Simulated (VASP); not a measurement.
# TiAl14O24 (a cell with a defect) in VASP: a series of runs, part 2 of 2

VASP 6.6.1.

### 3 Relaxation of the atoms, PBE

Input file INCAR:

```
ALGO = Normal
EDIFF = 1E-7
EDIFFG = -0.02
ENCUT = 520
GGA = PE
GGA_COMPAT = F
IBRION = 2
ISIF = 2
ISMEAR = -1
LASPH = T
LCHARG = F
LREAL = Auto
LWAVE = F
NELECT = 200.0
NELM = 120
NELMIN = 4
NSW = 90
PREC = Accurate
SIGMA = 0.01
```

Input file KPOINTS:

```
k-points
0
Gamma
  1 1 1
```

Input file POSCAR:

```
TiAl14O24
1.0
    2.4039417600      1.3879164200      4.3742070900
   -4.8078835200      2.7758328500      8.7484141900
    0.0000000000     -5.5516656900      8.7484141900
Ti Al O
1 14 24
Direct
    0.8520960000      0.4260480000      0.4260480000
    0.1480002500      0.0747258500      0.0743096500
    0.3521122900      0.1760561500      0.1760561500
    0.6411747000      0.3299329000      0.8151424200
    0.8448974800      0.4283688400      0.9241584100
    0.1478877100      0.0739438500      0.5739438500
    0.3521122900      0.1760561500      0.6760561500
    0.6511155800      0.8172250300      0.3257833600
    0.8502974500      0.9248693500      0.4261117400
    0.1478877100      0.5739438500      0.0739438500
    0.3521122900      0.6760561500      0.1760561500
    0.6539264000      0.8232503000      0.8213987900
    0.8587437400      0.9221877300      0.9257336800
    0.1478877100      0.5739438500      0.5739438500
    0.3576273300      0.6709994100      0.6811187500
    0.4437838800      0.0219836800      0.3795930900
    0.9438508600      0.1250000000      0.2780745700
    0.0561491400      0.3750000000      0.2219254300
    0.7536698600      0.2132524700      0.0334329000
    0.2500000000      0.2780745700      0.4719254300
    0.5561491400      0.4719254300      0.1250000000
    0.4464919300      0.0226364900      0.8799023700
    0.9414243300      0.1277899500      0.7756700000
    0.0532984600      0.3705578200      0.7253736900
    0.7500000000      0.2219254300      0.5280745700
    0.2497404200      0.2824753900      0.9614702300
    0.5561491400      0.4719254300      0.6250000000
    0.4438508600      0.5280745700      0.3750000000
    0.9438508600      0.6250000000      0.2780745700
    0.0537166500      0.8769091500      0.2244023700
    0.7489506800      0.7143088600      0.0342896100
    0.2471760000      0.7872345100      0.4651435600
    0.5597908500      0.9765521000      0.1188007400
    0.4364659200      0.5238527000      0.8859485600
    0.9318944900      0.6296961700      0.7773737000
    0.0571275200      0.8699706500      0.7268889700
    0.7551846700      0.7145060100      0.5349943600
    0.2551256900      0.7941149600      0.9586856700
    0.5564594000      0.9680659500      0.6250821000
```

Potentials or basis: VASP PAW PBE potentials, release 64 (Ti_sv, Al, O).

Command:

```sh
$ cat potpaw_PBE.64/Ti_sv/POTCAR potpaw_PBE.64/Al/POTCAR potpaw_PBE.64/O/POTCAR > POTCAR
$ mpirun -np 1 vasp_gam > vasp.out
```

OUTCAR:

```text
EDIFF = 1E-7
   EDIFFG = -0.02
   ENCUT = 520
   GGA = PE
   IBRION = 2
   ISIF = 2
   ISMEAR = -1
   LASPH = T
   LREAL = Auto
   NELECT = 200.0
   NELM = 120
   NELMIN = 4
   NSW = 90
   PREC = Accurate

 ion  position               nearest neighbor table
   1  0.852  0.426  0.426-  20 1.87  27 1.87  29 1.87  28 1.99  25 1.99  18 1.99  14 2.82  10 2.82
                             6 2.82
   2  0.148  0.075  0.074-  19 1.83  22 1.87  30 1.87  33 1.98  17 1.98  26 2.00   3 2.67   9 2.82
                             5 2.84  13 2.85   3 3.26   7 3.26  11 3.26
   3  0.352  0.176  0.176-  19 1.85  18 1.87  16 1.91  33 1.98  17 1.99  26 2.08   2 2.67   8 2.87
                             4 2.88   6 3.25  10 3.25   2 3.26
   4  0.641  0.330  0.815-  27 1.79  26 1.85  23 1.87  24 1.98  34 2.02  19 2.12   5 2.71  15 2.72
                             7 2.84   3 2.88   5 3.25  13 3.31
   5  0.845  0.428  0.924-  26 1.87  21 1.88  35 1.88  34 1.93  24 1.98  19 2.05   4 2.71  10 2.79
                            14 2.81   2 2.84  12 3.24   4 3.25
   6  0.148  0.074  0.574-  16 1.86  25 1.87  36 1.92  23 1.98  39 1.98  20 1.99   7 2.68   9 2.81
                            13 2.82   1 2.82   3 3.25   7 3.25  15 3.28
   7  0.352  0.176  0.676-  24 1.85  25 1.87  22 1.92  20 1.99  23 1.99  39 2.03   6 2.68  12 2.82
                             4 2.84  14 3.25   6 3.25   2 3.26
   8  0.651  0.817  0.326-  29 1.83  32 1.83  33 1.94  16 2.01  30 2.02  37 2.04   9 2.69  11 2.80
                            15 2.84   3 2.87  13 3.26   9 3.27
   9  0.850  0.925  0.426-  32 1.84  39 1.86  17 1.89  30 1.95  16 1.97  37 2.01   8 2.69  14 2.81
[... 23 lines left out ...]
  26  0.250  0.282  0.961-   4 1.85   5 1.87   2 2.00   3 2.08
  27  0.556  0.472  0.625-   4 1.79   1 1.87  15 1.98  14 1.99
  28  0.444  0.528  0.375-  14 1.87  11 1.87   1 1.99
  29  0.944  0.625  0.278-   8 1.83   1 1.87  11 1.99  10 1.99
  30  0.054  0.877  0.224-   2 1.87  11 1.90   9 1.95   8 2.02
  31  0.749  0.714  0.034-  11 1.84  10 1.85  13 2.03  12 2.04
  32  0.247  0.787  0.465-   8 1.83   9 1.84  14 2.05  15 2.10
  33  0.560  0.977  0.119-  13 1.87   8 1.94   2 1.98   3 1.98
  34  0.436  0.524  0.886-  10 1.80  15 1.89   5 1.93   4 2.02
  35  0.932  0.630  0.777-  12 1.82   5 1.88  14 2.00  15 2.03
  36  0.057  0.870  0.727-  15 1.88   6 1.92  13 1.95  12 1.96
  37  0.755  0.715  0.535-  14 1.82  15 1.86   9 2.01   8 2.04
  38  0.255  0.794  0.959-  12 1.80  13 1.81  11 2.07  10 2.13
  39  0.556  0.968  0.625-   9 1.86  12 1.86   6 1.98   7 2.03

  LATTYP: Found a base centered monoclinic cell.
 ALAT       =    14.1357249055
 B/A-ratio  =     0.6802457681
 C/A-ratio  =     0.3664920511
 COS(beta)  =    -0.1016821385
[... 235 lines left out ...]

  FORCE on cell =-STRESS in cart. coord.  units (eV):
  Direction    XX          YY          ZZ          XY          YZ          ZX
  --------------------------------------------------------------------------------------
  -------------------------------------------------------------------------------------
  Total       25.9669754     32.9399175     27.4012422     -5.6591863     -0.3375514     -0.7617499
  in kB      118.7774807    150.6729361    125.3380678    -25.8861064     -1.5440191     -3.4843772
  external PRESSURE =     131.5961615 kB  Pullay stress =       0.0000000 kB
[... 200 lines left out ...]
  FREE ENERGIE OF THE ION-ELECTRON SYSTEM (eV)
  ---------------------------------------------------
  free  energy   TOTEN  =      -275.7883830708 eV

  energy  without entropy=     -275.7883830708  energy(sigma->0) =     -275.78838307

[... ionic steps 4 to 19 ...]

--------------------------------------- Ionic step       20  -------------------------------------------

 number of electron     200.0000007 magnetization

------------------------ aborting loop because EDIFF is reached ----------------------------------------
[... 141 lines left out ...]
--------------------------------------- Ionic step       22  -------------------------------------------

 number of electron     200.0000007 magnetization

 Free energy of the ion-electron system (eV)
  ---------------------------------------------------
  ext. energy  EPLUGINS =         0.00000000
  ---------------------------------------------------
  free energy    TOTEN  =      -276.61091498 eV

  energy without entropy =     -276.61091498  energy(sigma->0) =     -276.61091498

 E-fermi :   6.3245     XC(G=0): -11.4774

 val. band max:        6.0678707048   @ k =   0.0000   0.0000   0.0000
 cond. band min:       9.1710089184   @ k =   0.0000   0.0000   0.0000
 fundamental gap:      3.1031382136
 Fermi energy:         6.3245123506

 k-point     1 :       0.0000    0.0000    0.0000
  band No.  band energies     occupation
      1     -50.4390      2.00000
      2     -26.8108      2.00000
      3     -26.7264      2.00000
      4     -26.6764      2.00000
      5     -13.6758      2.00000
      6     -12.7396      2.00000
[... 104 lines left out ...]
    111      14.7759      0.00000
    112      14.8261      0.00000
 [bands above 112 left out]

------------------------ aborting loop because EDIFF is reached ----------------------------------------

  FORCE on cell =-STRESS in cart. coord.  units (eV):
  Direction    XX          YY          ZZ          XY          YZ          ZX
  --------------------------------------------------------------------------------------
  -------------------------------------------------------------------------------------
  Total       28.9908010     36.0887472     32.9023506     -5.1395815     -1.8098109     -0.2760238
  in kB      132.6089875    165.0762331    150.5010984    -23.5093437     -8.2783911     -1.2625809
  external PRESSURE =     149.3954397 kB  Pullay stress =       0.0000000 kB
[... 54 lines left out ...]
  FREE ENERGIE OF THE ION-ELECTRON SYSTEM (eV)
  ---------------------------------------------------
  free  energy   TOTEN  =      -276.6109149774 eV

  energy  without entropy=     -276.6109149774  energy(sigma->0) =     -276.61091498

 reached required accuracy - stopping structural energy minimisation
```

Run time: 34 min. Hardware: 1 thread of Oxide Virtual Turin-like, shared host; peak memory 0.56 GiB.

Results:

* Free energy: -276.6109 eV
* Energy gained by relaxing: 89.2 meV/atom
* Ionic steps: 22
* Largest force after relaxing: 0.019 eV/Å

Forces on the atoms (eV/Å):
```
Ti  -0.004 -0.009  0.010
Al  -0.001 -0.003  0.005
Al   0.003 -0.004 -0.003
Al   0.005 -0.006 -0.001
Al   0.005  0.000  0.003
Al   0.002  0.001 -0.006
Al   0.001  0.008 -0.004
Al  -0.005  0.001  0.000
Al   0.003 -0.003 -0.001
Al  -0.005  0.003  0.001
Al  -0.006 -0.002  0.001
Al  -0.003 -0.003 -0.018
Al  -0.006 -0.004 -0.001
Al   0.004 -0.006  0.004
Al   0.003  0.001  0.003
O   -0.002  0.002 -0.006
O    0.006  0.005  0.008
O   -0.001  0.006  0.001
O   -0.005  0.004 -0.001
O    0.003  0.005 -0.007
O   -0.002  0.001  0.004
O   -0.001  0.001  0.002
O   -0.001  0.002 -0.006
O   -0.001 -0.003  0.001
O   -0.002  0.001  0.002
O   -0.001 -0.002  0.002
O    0.001 -0.002  0.004
O   -0.003  0.008  0.002
O   -0.001  0.000  0.003
O    0.005  0.000 -0.002
O   -0.002 -0.003 -0.007
O    0.002 -0.004  0.004
O    0.003  0.004 -0.004
O    0.001  0.002  0.002
O   -0.002  0.002  0.003
O    0.004 -0.002  0.000
O   -0.004  0.000  0.005
O    0.008  0.006 -0.003
O   -0.002 -0.008  0.003
```

Step by step:
| step | energy change (eV) | largest force (eV/Å) | pressure (GPa) |
| --- | --- | --- | --- |
| 1 | 0.0000 | 6.5746 | 13.16 |
| 2 | -0.4319 | 7.6709 | 18.01 |
| 3 | -2.6547 | 1.6867 | 14.00 |
| 4 | -3.2252 | 0.8904 | 14.51 |
| 5 | -3.2285 | 0.9374 | 14.59 |
| 6 | -3.3880 | 0.4822 | 14.85 |
| 7 | -3.3881 | 0.4851 | 14.86 |
| 8 | -3.4431 | 0.3374 | 14.97 |
| 9 | -3.4438 | 0.3071 | 14.95 |
| 10 | -3.4631 | 0.1665 | 14.95 |
| 11 | -3.4632 | 0.1655 | 14.95 |
| 12 | -3.4705 | 0.1386 | 14.93 |
| 13 | -3.4707 | 0.1517 | 14.93 |
| 14 | -3.4746 | 0.0648 | 14.93 |
| 15 | -3.4747 | 0.0663 | 14.93 |
| 16 | -3.4763 | 0.0448 | 14.93 |
| 17 | -3.4763 | 0.0442 | 14.94 |
| 18 | -3.4769 | 0.0403 | 14.93 |
| 19 | -3.4769 | 0.0400 | 14.93 |
| 20 | -3.4771 | 0.0280 | 14.93 |
| 21 | -3.4771 | 0.0226 | 14.93 |
| 22 | -3.4772 | 0.0189 | 14.94 |

Final structure:
```
Ti Al O
1.0
     2.40394    1.38792    4.37421
    -4.80788    2.77583    8.74841
     0.00000   -5.55167    8.74841
Ti Al O
1 14 24
Cartesian
  0.1009 0.0232 10.9911
  0.0090 -0.0470 1.9078
  -0.0780 -0.0515 4.5659
  0.0024 -2.7776 12.8856
  -0.0001 -2.8205 15.5771
  0.0376 -2.8178 6.3324
  -0.0105 -2.7020 8.9633
  -2.3972 1.4173 12.8963
  -2.4333 1.4573 15.6035
  -2.3937 1.4742 6.3623
  -2.2397 1.2808 8.9919
  -2.4234 -1.4157 17.2524
  -2.4323 -1.3916 19.9272
  -2.4350 -1.4255 10.7071
  -2.4052 -1.3832 13.3506
  0.9536 -1.4170 5.4825
  1.7805 0.2027 7.5916
  -1.6130 0.0039 5.5388
  0.7557 1.4352 5.4410
  -0.8086 -1.6202 7.6224
  -1.0509 1.5599 7.6371
  0.9517 -4.2048 9.8314
  1.6658 -2.6833 12.0550
  -1.6483 -2.9337 9.8482
  0.8299 -1.4304 9.8985
  -0.7627 -4.2007 12.0115
  -0.9906 -1.3973 12.0467
  -1.5557 -0.1031 9.9087
  -0.7632 1.5504 12.0271
  -4.0034 1.2329 9.8080
  -1.6374 2.8328 9.8520
  -3.1929 -0.0574 12.0755
  -3.3128 2.8217 12.0395
  -1.4567 -2.7671 14.1802
  -0.7771 -1.2353 16.3930
  -4.0563 -1.5475 14.2033
  -1.6525 0.0464 14.2195
  -3.2176 -2.7699 16.3521
  -3.3425 0.0271 16.4032
```

Levels at points of the mesh, in eV from the Fermi level:
```tsv
k point	band 98	band 99	band 100	band 101	band 102	band 103
(0.00, 0.00, 0.00)	-0.65	-0.52	-0.26	2.85	3.09	3.38
```

Caveat: the k points lie up to 1.22 Å⁻¹ apart, too coarse for converged energies, forces and pressures; the cell carries a net charge on a neutralising background, which shifts energy and pressure; the cell is charged against a uniform background, so pressure and absolute levels hang on convention.
